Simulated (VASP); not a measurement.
# CuAuSBr (Pmma) in VASP: single point with PBE

Aim: the single point of CuAuSBr with PBE.

All numbers are computed with VASP 6.6.1; they aren't measurements. Logs are shortened: lines on timing, memory, paths and dates and some standing lists are left out, and cuts for length are marked.

**1. The cell of the first run**

It takes space group Pmma (No. 51, orthorhombic). Conventional cell: a = 9.853 Å, b = 4.073 Å, c = 9.040 Å, α = 90.00°, β = 90.00°, γ = 90.00°. Within 3.1 Å of Au (site symmetry mm2) lie 2 S at 2.32 Å and 2 Br at 3.01 Å. Au (site symmetry 2/m) has 2 S at 2.33 Å and 4 Br at 3.21 Å and 4 Cu at 3.43 Å and 2 Au at 3.51 Å within 3.6 Å. Within 3.2 Å of Br (site symmetry mm2) lie 2 Cu at 2.39 Å and 2 Au at 3.01 Å. Br (site symmetry mm2) has 2 Cu at 2.88 Å and 6 Au at 3.21 to 3.49 Å and 8 S at 3.86 to 4.07 Å and 3 Br at 3.98 to 4.07 Å within 4.1 Å. S (site symmetry m) has 2 Cu at 2.25 Å and 2 Au at 2.32 to 2.33 Å within 3.0 Å. Cu (site symmetry m) has 2 S at 2.25 Å and 2 Br at 2.39 to 2.88 Å within 3.0 Å.

**2. Single point, PBE, collinear spin**

INCAR reads:

```
SYSTEM = CuAuSBr
  PREC = Accurate
  ENCUT = 600
  EDIFF = 1E-6
  ISMEAR = -1
  SIGMA = 0.1
  LREAL = .FALSE.
  LASPH = .TRUE.
  NELM = 200
  ALGO = Normal
  ISIF = 2
  LWAVE = .FALSE.
  LCHARG = .FALSE.
  ISPIN = 2
  MAGMOM = 0 0 0 0 0 0 0 0 0 0 0 0 1 1 1 1
  LORBIT = 11
  LMAXMIX = 4
  GGA = PE
  NBANDS = 88
  GGA_COMPAT = .FALSE.
  KPAR = 4
```

KPOINTS reads:

```
Automatic mesh
0
G
  2 3 5
  0 0 0
```

POSCAR reads:

```
CuAuSBr
1.0
    9.8526710000      0.0000000000      0.0000000000
    0.0000000000      9.0403760000      0.0000000000
    0.0000000000      0.0000000000      4.0733860000
Au Br S Cu
4 4 4 4
Direct
    0.2500000000      0.2234700000      0.5000000000
    0.7500000000      0.7765300000      0.5000000000
    0.5000000000      0.5000000000      0.5000000000
    0.0000000000      0.5000000000      0.5000000000
    0.2500000000      0.9779000000      0.0000000000
    0.7500000000      0.0221000000      0.0000000000
    0.2500000000      0.5371000000      0.0000000000
    0.7500000000      0.4629000000      0.0000000000
    0.4852000000      0.2428000000      0.5000000000
    0.5148000000      0.7572000000      0.5000000000
    0.9852000000      0.7572000000      0.5000000000
    0.0148000000      0.2428000000      0.5000000000
    0.5758000000      0.2064000000      0.0000000000
    0.4242000000      0.7936000000      0.0000000000
    0.0758000000      0.7936000000      0.0000000000
    0.9242000000      0.2064000000      0.0000000000
```

Potentials or basis: VASP PAW PBE potentials, release 64 (Au, Br, S, Cu).

Run with:

```bash
$ cat potpaw_PBE.64/Au/POTCAR potpaw_PBE.64/Br/POTCAR potpaw_PBE.64/S/POTCAR potpaw_PBE.64/Cu/POTCAR > POTCAR
$ mpirun -np 4 vasp_std > vasp.out
```

OUTCAR:

```text
SYSTEM = CuAuSBr
   PREC = Accurate
   ENCUT = 600
   EDIFF = 1E-6
   ISMEAR = -1
   LREAL = .FALSE.
   LASPH = .TRUE.
   NELM = 200
   ISIF = 2
   ISPIN = 2
   LORBIT = 11
   GGA = PE

 ion  position               nearest neighbor table
   1  0.250  0.223  0.500-   9 2.32  12 2.32   5 3.01   5 3.01   3 3.51   4 3.51
   2  0.750  0.777  0.500-  10 2.32  11 2.32   6 3.01   6 3.01   3 3.51   4 3.51
   3  0.500  0.500  0.500-   9 2.33  10 2.33   1 3.51   2 3.51
   4  0.000  0.500  0.500-  11 2.33  12 2.33   1 3.51   2 3.51
   5  0.250  0.978  0.000-  14 2.39  15 2.39   1 3.01   1 3.01
   6  0.750  0.022  0.000-  13 2.39  16 2.39   2 3.01   2 3.01
   7  0.250  0.537  0.000-
   8  0.750  0.463  0.000-
   9  0.485  0.243  0.500-  13 2.25  13 2.25   1 2.32   3 2.33
  10  0.515  0.757  0.500-  14 2.25  14 2.25   2 2.32   3 2.33
  11  0.985  0.757  0.500-  15 2.25  15 2.25   2 2.32   4 2.33
  12  0.015  0.243  0.500-  16 2.25  16 2.25   1 2.32   4 2.33
  13  0.576  0.206  0.000-   9 2.25   9 2.25   6 2.39
  14  0.424  0.794  0.000-  10 2.25  10 2.25   5 2.39
  15  0.076  0.794  0.000-  11 2.25  11 2.25   5 2.39
  16  0.924  0.206  0.000-  12 2.25  12 2.25   6 2.39

  LATTYP: Found a simple orthorhombic cell.
 ALAT       =     4.0733860000
 B/A-ratio  =     2.2193762143
 C/A-ratio  =     2.4187913937

  Lattice vectors:

 A1 = (   0.0000000000,   0.0000000000,  -4.0733860000)
 A2 = (   0.0000000000,   9.0403760000,   0.0000000000)
 A3 = (   9.8526710000,   0.0000000000,   0.0000000000)

Analysis of symmetry for initial positions (statically):
=====================================================================
 Subroutine PRICEL returns:
 Original cell was already a primitive cell.

 Routine SETGRP: Setting up the symmetry group for a
 simple orthorhombic supercell.

 Subroutine GETGRP returns: Found  8 space group operations
 (whereof  4 operations were pure point group operations)
 out of a pool of  8 trial point group operations.

The static configuration has the point symmetry C_2h.
 The point group associated with its full space group is D_2h.

Analysis of symmetry for dynamics (positions and initial velocities):
=====================================================================
 Subroutine PRICEL returns:
 Original cell was already a primitive cell.

 Routine SETGRP: Setting up the symmetry group for a
 simple orthorhombic supercell.

 Subroutine GETGRP returns: Found  8 space group operations
 (whereof  4 operations were pure point group operations)
 out of a pool of  8 trial point group operations.

The dynamic configuration has the point symmetry C_2h.
 The point group associated with its full space group is D_2h.

[... 172 lines left out ...]
  free energy    TOTEN  =       -52.52860610 eV

  energy without entropy =      -52.09787784  energy(sigma->0) =      -52.31324197

 E-fermi :   3.2285     XC(G=0):  -9.5603

 val. band max:        3.2112801290   @ k =   0.0000   0.3333   0.2000
 cond. band min:       3.2410507491   @ k =   0.0000   0.0000   0.0000
 fundamental gap:      0.0297706201
 Fermi energy:         3.2285135419

 spin component 1

 k-point     1 :       0.0000    0.0000    0.0000
  band No.  band energies     occupation
      1     -11.8301      1.00000
      2     -11.7703      1.00000
      3     -11.0440      1.00000
      4     -10.9415      1.00000
      5     -10.1804      1.00000
      6     -10.0342      1.00000
[... 1009 lines left out ...]
     81       8.8085      0.00000
     82       8.8085      0.00000
 Fermi energy:         3.2285135419

 spin component 2

 k-point     1 :       0.0000    0.0000    0.0000
  band No.  band energies     occupation
      1     -11.8301      1.00000
      2     -11.7703      1.00000
      3     -11.0439      1.00000
      4     -10.9415      1.00000
      5     -10.1803      1.00000
      6     -10.0341      1.00000
[... 1009 lines left out ...]
     81       8.8085      0.00000
     82       8.8085      0.00000
 [bands above 82 left out]

------------------------ aborting loop because EDIFF is reached ----------------------------------------

  FORCE on cell =-STRESS in cart. coord.  units (eV):
  Direction    XX          YY          ZZ          XY          YZ          ZX
  --------------------------------------------------------------------------------------
  -------------------------------------------------------------------------------------
  Total        2.7993688      4.9181869     -0.0286444     -0.0000000      0.0000000      0.0000000
  in kB       12.3615992     21.7179872     -0.1264896     -0.0000000      0.0000000      0.0000000
  external PRESSURE =      11.3176989 kB  Pullay stress =       0.0000000 kB

 VOLUME and BASIS-vectors are now :
 -----------------------------------------------------------------------------
  energy-cutoff  :      600.00
  volume of cell :      362.82
      direct lattice vectors                 reciprocal lattice vectors
     9.852671000  0.000000000  0.000000000     0.101495320  0.000000000  0.000000000
     0.000000000  9.040376000  0.000000000     0.000000000  0.110614868  0.000000000
     0.000000000  0.000000000  4.073386000     0.000000000  0.000000000  0.245496007

 POSITION                                       TOTAL-FORCE (eV/Angst)
 -----------------------------------------------------------------------------------
      2.46317      2.02025      2.03669        -0.000000      0.112716      0.000000
      7.38950      7.02012      2.03669        -0.000000     -0.112716      0.000000
      4.92634      4.52019      2.03669        -0.000000      0.000000      0.000000
      0.00000      4.52019      2.03669        -0.000000      0.000000      0.000000
      2.46317      8.84058      0.00000        -0.000000     -0.062163      0.000000
      7.38950      0.19979      0.00000        -0.000000      0.062163      0.000000
[... 8 lines left out ...]
      0.74683      7.17444      0.00000        -0.021339     -0.172791      0.000000
      9.10584      1.86593      0.00000         0.021339      0.172791     -0.000000
 -----------------------------------------------------------------------------------
    total drift:                                0.000000     -0.000000      0.000000

  FREE ENERGIE OF THE ION-ELECTRON SYSTEM (eV)
  ---------------------------------------------------
  free  energy   TOTEN  =       -52.5286060990 eV

  energy  without entropy=      -52.0978778352  energy(sigma->0) =      -52.31324197

 total charge

# of ion       s       p       d       tot
------------------------------------------
    1        0.588   0.287   8.784   9.659
    2        0.588   0.287   8.784   9.659
    3        0.575   0.295   8.754   9.625
    4        0.575   0.295   8.754   9.625
    5        1.620   3.188   0.038   4.847
    6        1.620   3.188   0.038   4.847
[... 8 lines left out ...]
   15        0.373   0.308   9.221   9.902
   16        0.373   0.308   9.221   9.902
--------------------------------------------------
tot         15.593  24.484  72.070 112.148

 magnetization (x)

# of ion       s       p       d       tot
------------------------------------------
    1        0.000   0.000   0.000   0.000
    2        0.000   0.000   0.000   0.000
    3        0.000   0.000   0.000   0.000
    4        0.000   0.000   0.000   0.000
    5        0.000   0.000  -0.000   0.000
    6        0.000   0.000  -0.000   0.000
[... 8 lines left out ...]
   15        0.000   0.000   0.000   0.000
   16        0.000   0.000   0.000   0.000
--------------------------------------------------
tot          0.000   0.000   0.000   0.000
```

OSZICAR:

```text
N       E                     dE             d eps       ncg     rms          rms(c)
DAV:   1     0.158871501795E+04    0.15887E+04   -0.62683E+04  4224   0.188E+03
DAV:   2     0.220742191377E+03   -0.13680E+04   -0.12719E+04  4512   0.465E+02
DAV:   3    -0.330450354822E+02   -0.25379E+03   -0.23789E+03  5064   0.201E+02
DAV:   4    -0.588362650527E+02   -0.25791E+02   -0.25289E+02  6664   0.688E+01
DAV:   5    -0.592961463498E+02   -0.45988E+00   -0.45822E+00  6600   0.125E+01    0.318E+01
DAV:   6    -0.639666412277E+02   -0.46705E+01   -0.11148E+02  6280   0.170E+02    0.272E+01
DAV:   7    -0.523544684693E+02    0.11612E+02   -0.37713E+01  6184   0.103E+02    0.154E+01
DAV:   8    -0.530540391346E+02   -0.69957E+00   -0.14699E+01  6992   0.633E+01    0.114E+01
DAV:   9    -0.528349363038E+02    0.21910E+00   -0.63575E+00  6416   0.470E+01    0.563E+00
DAV:  10    -0.525532906571E+02    0.28165E+00   -0.88181E-01  6456   0.201E+01    0.185E+00
DAV:  11    -0.525298373587E+02    0.23453E-01   -0.21073E-01  6920   0.563E+00    0.890E-01
DAV:  12    -0.525284293277E+02    0.14080E-02   -0.38608E-02  6672   0.259E+00    0.594E-01
DAV:  13    -0.525285050909E+02   -0.75763E-04   -0.94120E-03  6488   0.139E+00    0.306E-01
DAV:  14    -0.525287334717E+02   -0.22838E-03   -0.23107E-03  6656   0.969E-01    0.130E-01
DAV:  15    -0.525286119935E+02    0.12148E-03   -0.40626E-04  6320   0.344E-01    0.624E-02
DAV:  16    -0.525285969497E+02    0.15044E-04   -0.11542E-04  6920   0.164E-01    0.238E-02
DAV:  17    -0.525286054769E+02   -0.85272E-05   -0.33784E-05  5960   0.449E-02    0.123E-02
DAV:  18    -0.525286060990E+02   -0.62207E-06   -0.17577E-06  3352   0.246E-02
   1 F= -.52528606E+02 E0= -.52313242E+02  d E =-.430728E+00  mag=     0.0005
```

Wall time 7.2 min (4 MPI ranks of Intel Xeon Platinum 8559C (Emerald Rapids), shared host); peak memory 1.1 GiB.

Results:

```
Free energy                                           : -52.5286 eV
Pressure                                              : 1.1 GPa
Largest force                                         : 0.227 eV/Å
Band gap on the k mesh                                : zero (filled and empty bands overlap)
Net moment                                            : 0.00 μB per cell
Valence electrons inside the program's atomic spheres : Au 9.66, 9.62 (each value once); Br 4.85, 4.77 (each value once); S 3.68; Cu 9.90
```

Forces on the atoms (eV/Å):
```
Au   0.000  0.113  0.000
Au   0.000 -0.113  0.000
Au   0.000  0.000  0.000
Au   0.000  0.000  0.000
Br   0.000 -0.062  0.000
Br   0.000  0.062  0.000
Br   0.000  0.227  0.000
Br   0.000 -0.227  0.000
S    0.037 -0.002  0.000
S   -0.037  0.002  0.000
S    0.037  0.002  0.000
S   -0.037 -0.002  0.000
Cu  -0.021  0.173  0.000
Cu   0.021 -0.173  0.000
Cu  -0.021 -0.173  0.000
Cu   0.021  0.173  0.000
```

Stress tensor (GPa, compression positive):
```
 1.24  0.00  0.00
 0.00  2.17  0.00
 0.00  0.00 -0.01
```

Caveat: spin-orbit coupling is left out, which moves the levels of the heavy elements.

The gap in the log of VASP goes by the Fermi energy; the results here count the filled bands.